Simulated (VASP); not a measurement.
Wanted: the native input for a VASP 6.6.1 run.

```yaml
Task: relaxation of the atoms
Functional: PBE
Dispersion: D3(BJ)
Potentials_or_basis: VASP PAW PBE potentials, release 64 (S, W_sv)
Cutoff: 520 eV
k_mesh: 12 × 12 × 1
Occupations: gaussian, width 0.02 eV
Spin: no spin polarisation
Dipole_correction: yes
Further_INCAR_settings: ALGO = Normal; EDIFF = 1e-06; IBRION = 2; EDIFFG = -0.003; NSW = 60
```

The structure of WS2 (Tungstenite) lies in POSCAR:

```
WS2
1.0
    3.1846574186      0.0000000000      0.0000000000
   -1.5923287093      2.7579942268      0.0000000000
    0.0000000000      0.0000000000     32.2996392941
S W
2 1
Direct
    0.3333333333      0.6666666667      0.4512038790
    0.3333333333      0.6666666667      0.5487961210
    0.6666666667      0.3333333333      0.5000000000
```

This cell differs from its parent crystal: equal strain along x and y +0.008.

These files were run (other wordings do the same):

INCAR

```
PREC = Accurate
ENCUT = 520
EDIFF = 1E-6
ISMEAR = 0
SIGMA = 0.02
LREAL = False
LASPH = True
NELM = 60
ALGO = Normal
ISIF = 2
LWAVE = False
LCHARG = False
LDIPOL = True
IDIPOL = 3
DIPOL = 0.5 0.5 0.500
GGA = PE
IVDW = 12
IBRION = 2
NSW = 60
EDIFFG = -0.003
```

KPOINTS

```
Automatic mesh
0
Gamma
  12 12 1
```

Potentials or basis: VASP PAW PBE potentials, release 64 (S, W_sv).

The run is started by

```bash
$ cat potpaw_PBE.64/S/POTCAR potpaw_PBE.64/W_sv/POTCAR > POTCAR
$ mpirun -np 1 vasp_std > vasp.out
```

It gave:

The energy gained by relaxing is 0.5 meV/atom, the ionic steps are 3 and the band gap on the k mesh is 1.81 eV, direct. The dispersion energy per atom is -0.305 eV.

Caveat: the cell differs from its parent crystal (equal strain along x and y +0.008); spin-orbit coupling is left out, which moves the levels of the heavy elements.

It took 110 s on 1 thread of Intel(R) Xeon(R) Platinum 8488C (Sapphire Rapids), on a shared host, peak memory 0.45 GiB.
